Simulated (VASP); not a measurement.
# KLu2Al3 (P6/mmm) in VASP: relaxation of cell and atoms with PBE

Aim: the relaxation of cell and atoms of KLu2Al3 with PBE.

All numbers are computed with VASP 6.6.1; they aren't measurements. Logs are shortened: lines on timing, memory, paths and dates and some standing lists are left out, and cuts for length are marked.

**1. The cell of the first run**

Symmetry: P6/mmm, No. 191, hexagonal system. The conventional cell has a = 6.147 Å, b = 6.147 Å, c = 4.953 Å, α = 90.00°, β = 90.00°, γ = 120.00°. K (site symmetry 6/mmm) has 6 Lu at 3.55 Å and 12 Al at 3.95 Å within 4.7 Å. Within 4.0 Å of Lu (site symmetry -6m2) lie 6 Al at 3.05 Å and 3 Lu at 3.55 Å and 3 K at 3.55 Å. Al (site symmetry mmm) has 4 Lu at 3.05 Å and 4 Al at 3.07 Å and 4 K at 3.95 Å within 4.0 Å.

The cell was generated, and may not be a known phase.

**2. Relaxation of cell and atoms, PBE**

The input, INCAR:

```
PREC     = Accurate       # precision mode
ENCUT    = 600            # plane-wave cutoff, eV
EDIFF    = 1E-7           # SCF threshold, eV
ISMEAR   = 0              # smearing method
SIGMA    = 0.1            # smearing width, eV
LREAL    = False          # projectors in reciprocal space
LASPH    = True           # aspherical terms in the spheres
NELM     = 120            # most SCF steps
ALGO     = Normal         # electronic algorithm
ISIF     = 3              # what is computed and relaxed
LWAVE    = False          # write WAVECAR
LCHARG   = False          # write CHGCAR
GGA      = PE             # functional
IBRION   = 2              # ionic algorithm
NSW      = 100            # ionic steps
EDIFFG   = -0.01          # ionic threshold
GGA_COMPAT= False        
NELMIN   = 4
```

The input, KPOINTS:

```
regular mesh
0
Gamma
  6 6 8
```

The input, POSCAR:

```
KLu2Al3
1.0
    6.1468229182      0.0000000000      0.0000000000
   -3.0734114591      5.3233047997      0.0000000000
    0.0000000000      0.0000000000      4.9530440570
K Lu Al
1 2 3
Direct
    0.0000000000      0.0000000000      0.0000000000
    0.3333333333      0.6666666667      0.0000000000
    0.6666666667      0.3333333333      0.0000000000
    0.5000000000      0.0000000000      0.5000000000
    0.5000000000      0.5000000000      0.5000000000
    0.0000000000      0.5000000000      0.5000000000
```

Potentials or basis: VASP PAW PBE potentials, release 64 (K_sv, Lu, Al).

The run is started by

```bash
cat potpaw_PBE.64/K_sv/POTCAR potpaw_PBE.64/Lu/POTCAR potpaw_PBE.64/Al/POTCAR > POTCAR
mpirun -np 1 vasp_std > vasp.out
```

OUTCAR:

```text
PREC = Accurate
   ENCUT = 600
   EDIFF = 1E-7
   ISMEAR = 0
   LREAL = False
   LASPH = True
   NELM = 120
   ISIF = 3
   GGA = PE
   IBRION = 2
   NSW = 100
   EDIFFG = -0.01
   NELMIN = 4

 ion  position               nearest neighbor table
   1  0.000  0.000  0.000-   2 3.55   3 3.55   2 3.55   3 3.55   3 3.55   2 3.55
   2  0.333  0.667  0.000-   4 3.05   4 3.05   6 3.05   6 3.05   5 3.05   5 3.05   3 3.55   1 3.55
                             3 3.55   1 3.55   1 3.55   3 3.55
   3  0.667  0.333  0.000-   4 3.05   4 3.05   6 3.05   6 3.05   5 3.05   5 3.05   2 3.55   1 3.55
                             2 3.55   1 3.55   1 3.55   2 3.55
   4  0.500  0.000  0.500-   2 3.05   3 3.05   2 3.05   3 3.05   5 3.07   6 3.07   5 3.07   6 3.07

   5  0.500  0.500  0.500-   2 3.05   3 3.05   2 3.05   3 3.05   4 3.07   4 3.07   6 3.07   6 3.07

   6  0.000  0.500  0.500-   2 3.05   3 3.05   2 3.05   3 3.05   4 3.07   4 3.07   5 3.07   5 3.07

  LATTYP: Found a hexagonal cell.
 ALAT       =     6.1468229182
 C/A-ratio  =     0.8057892871

  Lattice vectors:

 A1 = (   6.1468229182,   0.0000000000,   0.0000000000)
 A2 = (  -3.0734114591,   5.3233047997,   0.0000000000)
 A3 = (   0.0000000000,   0.0000000000,   4.9530440570)

Analysis of symmetry for initial positions (statically):
=====================================================================
 Subroutine PRICEL returns:
 Original cell was already a primitive cell.

 Routine SETGRP: Setting up the symmetry group for a
 hexagonal supercell.

 Subroutine GETGRP returns: Found 24 space group operations
 (whereof 24 operations were pure point group operations)
 out of a pool of 24 trial point group operations.

The static configuration has the point symmetry D_6h.

Analysis of symmetry for dynamics (positions and initial velocities):
=====================================================================
 Subroutine PRICEL returns:
 Original cell was already a primitive cell.

 Routine SETGRP: Setting up the symmetry group for a
 hexagonal supercell.

 Subroutine GETGRP returns: Found 24 space group operations
 (whereof 24 operations were pure point group operations)
 out of a pool of 24 trial point group operations.

The dynamic configuration has the point symmetry D_6h.

 Subroutine INISYM returns: Found 24 space group operations
 (whereof 24 operations are pure point group operations),
 and found     1 'primitive' translations

----------------------------------------------------------------------------------------

                                     Primitive cell

  volume of cell :     162.0706

  direct lattice vectors                    reciprocal lattice vectors
     6.146822918  0.000000000  0.000000000     0.162685669  0.093926615  0.000000000
    -3.073411459  5.323304800  0.000000000     0.000000000  0.187853230  0.000000000
     0.000000000  0.000000000  4.953044057     0.000000000  0.000000000  0.201896044

  length of vectors
     6.146822918  6.146822918  4.953044057     0.187853230  0.187853230  0.201896044

  position of ions in fractional coordinates (direct lattice)
     0.000000000  0.000000000  0.000000000
     0.333333333  0.666666667  0.000000000
     0.666666667  0.333333333  0.000000000
     0.500000000  0.000000000  0.500000000
     0.500000000  0.500000000  0.500000000
     0.000000000  0.500000000  0.500000000

  ion indices of the primitive-cell ions
   primitive index   ion index
                 1           1
                 2           2
                 3           3
                 4           4
                 5           5
                 6           6

----------------------------------------------------------------------------------------

 KPOINTS: regular mesh

Automatic generation of k-mesh.
 Grid dimensions read from file:
 generate k-points for:    6    6    8

 Generating k-lattice:

  Cartesian coordinates                     Fractional coordinates (reciprocal lattice)
     0.027114278  0.015654436  0.000000000     0.166666667  0.000000000  0.000000000
     0.000000000  0.031308872  0.000000000     0.000000000  0.166666667  0.000000000
     0.000000000  0.000000000  0.025237005     0.000000000  0.000000000  0.125000000

  Length of vectors
     0.031308872  0.031308872  0.025237005

  Shift w.r.t. Gamma in fractional coordinates (k-lattice)
     0.000000000  0.000000000  0.000000000

 Subroutine IBZKPT returns following result:
 ===========================================

 Found     35 irreducible k-points:

 Following reciprocal coordinates:
            Coordinates               Weight
  0.000000  0.000000  0.000000      1.000000
  0.166667 -0.000000  0.000000      6.000000
  0.333333  0.000000  0.000000      6.000000
  0.500000  0.000000  0.000000      3.000000
  0.166667  0.166667  0.000000      6.000000
  0.333333  0.166667  0.000000     12.000000
[... 16 lines left out ...]
  0.166667 -0.000000  0.375000     12.000000
  0.333333  0.000000  0.375000     12.000000
 [... further k-points ...]
   k-points           NKPTS =     35   k-points in BZ     NKDIM =     35   number of bands    NBANDS=     40
   number of dos      NEDOS =    301   number of ions     NIONS =      6
   total plane-waves  NPLWV = 100000
   dimension x,y,z NGX =    50 NGY =   50 NGZ =   40
   dimension x,y,z NGXF=   100 NGYF=  100 NGZF=   80
   ions per type =               1   2   3
   NGX,Y,Z   is equivalent  to a cutoff of  13.52, 13.52, 13.43 a.u.
   NGXF,Y,Z  is equivalent  to a cutoff of  27.05, 27.05, 26.85 a.u.
 SYSTEM =  unknown system
   PREC   = accura    normal or accurate (medium, high low for compatibility)
   ISTART =      0    job   : 0-new  1-cont  2-samecut
   ICHARG =      2    charge: 1-file 2-atom 10-const
   ISPIN  =      1    spin polarized calculation?
   LNONCOLLINEAR =      F non collinear calculations
   LSORBIT =      F    spin-orbit coupling
   LASPH  =      T    aspherical Exc in radial PAW
   ENCUT  =  600.0 eV  44.10 Ry    6.64 a.u.  12.28 12.28  9.89*2*pi/ulx,y,z
   NELM   =    120;   NELMIN=  4; NELMDL= -5     # of ELM steps
   EDIFF  = 0.1E-06   stopping-criterion for ELM
   LREAL  =      F    real-space projection
   EDIFFG = -.1E-01   stopping-criterion for IOM
   NSW    =    100    number of steps for IOM
   IBRION =      2    ionic relax: 0-MD 1-quasi-New 2-CG
   NFREE  =      1    steps in history (QN), initial steepest desc. (CG)
   ISIF   =      3    stress and relaxation
   ISYM   =      2    0-nonsym 1-usesym 2-fastsym
   POTIM  = 0.5000    time-step for ionic-motion
   TEBEG  =    0.0;   TEEND  =   0.0 temperature during run
   PSTRESS=    0.0 pullay stress
   NELECT =      68.0000    total number of electrons
   NUPDOWN=      -1.0000    fix difference up-down
   EMIN   =  10.00;   EMAX   =-10.00  energy-range for DOS
   EFERMI =   0.00;   METHOD = LEGACY
   ISMEAR =     0;   SIGMA  =   0.10  broadening in eV -4-tet -1-fermi 0-gaus
   EFERMI_NEDOS =   21; number of points for ismear=-14 and -15
   IALGO  =     38    algorithm
   IMIX   =      4    mixing-type and parameters
     AMIX     =   0.40;   BMIX     =  1.00
     AMIX_MAG =   1.60;   BMIX_MAG =  1.00
  volume/ion in A,a.u.               =      27.01       182.28
  Fermi-wavevector in a.u.,A,eV,Ry     =   1.225584  2.316018 20.436712  1.502056
  Thomas-Fermi vector in A             =   2.360616
   LORBIT       =      0    0 simple, 1 ext, 2 COOP (PROOUT), +10 PAW based schemes
   GGA     = PE    functional components
   LHFCALC =     F    Hartree Fock is set to
   AEXX    =    0.0000 exact exchange contribution
   IVDW    =     0    specifies the selected vdW correction
   LEPSILON=     F    determine dielectric tensor
   LRPA    =     F    only Hartree local field effects (RPA)
 conjugate gradient relaxation of ions
 non-spin polarized calculation
 Gauss-broadening in eV      SIGMA  =   0.10
  energy-cutoff  :      600.00
  volume of cell :      162.07
 maximum number of plane-waves:      5440
 NGX is ok and might be reduce to    50

--------------------------------------- Ionic step        1  -------------------------------------------

 number of electron      68.0000001 magnetization

 Free energy of the ion-electron system (eV)
  ---------------------------------------------------
  ext. energy  EPLUGINS =         0.00000000
  ---------------------------------------------------
  free energy    TOTEN  =       -20.88999957 eV

  energy without entropy =      -20.85425139  energy(sigma->0) =      -20.87212548

------------------------ aborting loop because EDIFF is reached ----------------------------------------

  FORCE on cell =-STRESS in cart. coord.  units (eV):
  Direction    XX          YY          ZZ          XY          YZ          ZX
  --------------------------------------------------------------------------------------
  -------------------------------------------------------------------------------------
  Total        1.0671040      1.0671040     -0.5341523      0.0000000      0.0000000     -0.0000000
  in kB       10.5490438     10.5490438     -5.2804567      0.0000000      0.0000000     -0.0000000
  external PRESSURE =       5.2725437 kB  Pullay stress =       0.0000000 kB
[... 185 lines left out ...]
  energy  without entropy=      -20.8691011154  energy(sigma->0) =      -20.88920488

--------------------------------------- Ionic step        6  -------------------------------------------

 number of electron      68.0000004 magnetization

 Free energy of the ion-electron system (eV)
  ---------------------------------------------------
  ext. energy  EPLUGINS =         0.00000000
  ---------------------------------------------------
  free energy    TOTEN  =       -20.90933795 eV

  energy without entropy =      -20.86941822  energy(sigma->0) =      -20.88937809

 E-fermi :   2.5577     XC(G=0):  -9.1432

 val. band max:        2.5554080878   @ k =   0.3333   0.1667   0.3750
 cond. band min:       2.5625616673   @ k =   0.5000   0.0000   0.5000
 fundamental gap:      0.0071535795
 Fermi energy:         2.5577240915

 k-point     1 :       0.0000    0.0000    0.0000
  band No.  band energies     occupation
      1     -53.4371      2.00000
      2     -53.4291      2.00000
      3     -27.9462      2.00000
      4     -24.1778      2.00000
      5     -24.1778      2.00000
      6     -24.0867      2.00000
[... 1021 lines left out ...]
     39       4.9552      0.00000
     40       5.4027      0.00000

 [... further k-points ...]
[... 5 lines left out ...]
  --------------------------------------------------------------------------------------
  -------------------------------------------------------------------------------------
  Total        0.0160583      0.0160583     -0.0098493      0.0000000      0.0000000     -0.0000000
  in kB        0.1552125      0.1552125     -0.0951988      0.0000000      0.0000000     -0.0000000
  external PRESSURE =       0.0717420 kB  Pullay stress =       0.0000000 kB
[... 21 lines left out ...]
  FREE ENERGIE OF THE ION-ELECTRON SYSTEM (eV)
  ---------------------------------------------------
  free  energy   TOTEN  =       -20.9093379467 eV

  energy  without entropy=      -20.8694182247  energy(sigma->0) =      -20.88937809

 reached required accuracy - stopping structural energy minimisation
```

It took 31 min on 1 thread of Oxide Virtual Turin-like, shared host; peak memory 0.47 GiB.

Results:

```yaml
Free_energy: -20.9093 eV
Relaxed_volume: 27.63 Å³/atom
Relaxed_cell: a = 6.248 Å, b = 6.248 Å, c = 4.903 Å, α = 90.00°, β = 90.00°, γ = 120.00°
Space_group_after_relaxing_to_0.1_Å: P6/mmm (No. 191)
Energy_gained_by_relaxing: 3.2 meV/atom
Ionic_steps: 6
Pressure_after_relaxing: 0.0 GPa
Band_gap_on_the_k_mesh: zero (bands 34 and 35 overlap by 0.60 eV)
```

The path:
| step | energy change (eV) | largest force (eV/Å) | pressure (GPa) | volume (Å³) |
| --- | --- | --- | --- | --- |
| 1 | 0.0000 | 0.0000 | 0.53 | 162.07 |
| 2 | -0.0149 | 0.0000 | 0.19 | 164.16 |
| 3 | -0.0191 | 0.0000 | -0.08 | 165.97 |
| 4 | -0.0191 | 0.0000 | -0.12 | 166.12 |
| 5 | -0.0193 | 0.0000 | 0.05 | 165.60 |
| 6 | -0.0193 | 0.0000 | 0.01 | 165.76 |

Final structure:
```xyz
6
Lattice="6.2479 0.0000 0.0000 -3.1239 5.4108 0.0000 0.0000 0.0000 4.9033" Properties=species:S:1:pos:R:3 pbc="T T T"
K     0.0000    0.0000    0.0000
Lu    0.0000    3.6072    4.9033
Lu    3.1239    1.8036    0.0000
Al    3.1239    0.0000    2.4517
Al    1.5620    2.7054    2.4517
Al   -1.5620    2.7054    2.4517
```

Caveat: spin-orbit coupling is left out, which moves the levels of the heavy elements.
